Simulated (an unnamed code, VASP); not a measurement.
# One calculation of InP, two programs

```
In P
1.0
     0.00000    2.98000    2.98000
     2.98000    0.00000    2.98000
     2.98000    2.98000    0.00000
In P
1 1
Direct
  0.00000 0.00000 0.00000
  0.25000 0.25000 0.25000
```

Alike in both runs: task single point; functional r2SCAN; k mesh 6 × 6 × 6; occupations fermi-dirac, width 0.02 eV; no spin polarisation.

|  | VASP | unnamed code |
| --- | --- | --- |
| version | VASP 6.6.1 | unnamed-code development build |
| potentials or method | VASP PAW PBE potentials, release 64 (In_d, P) | plane waves, PAW datasets (generated hard set |
| plane-wave cutoff (eV) | 520 | 700 |
| valence electrons in the cell | 18 | 26 |

|  | VASP | unnamed code | unnamed code less VASP |
| --- | --- | --- | --- |
| gap on the k mesh at the Fermi level (eV) | 0.87 | 0.87 | -0.005 |

VASP's potentials were made for PBE, not for r2SCAN. The functional is the same, so the differences come from potentials, cutoffs and numerics. VASP's potentials hold 18 valence electrons a cell and the unnamed code's 26, so a difference there can come from the potentials and not from the codes.

Command: `mpirun -np 1 vasp_std > vasp.out`.
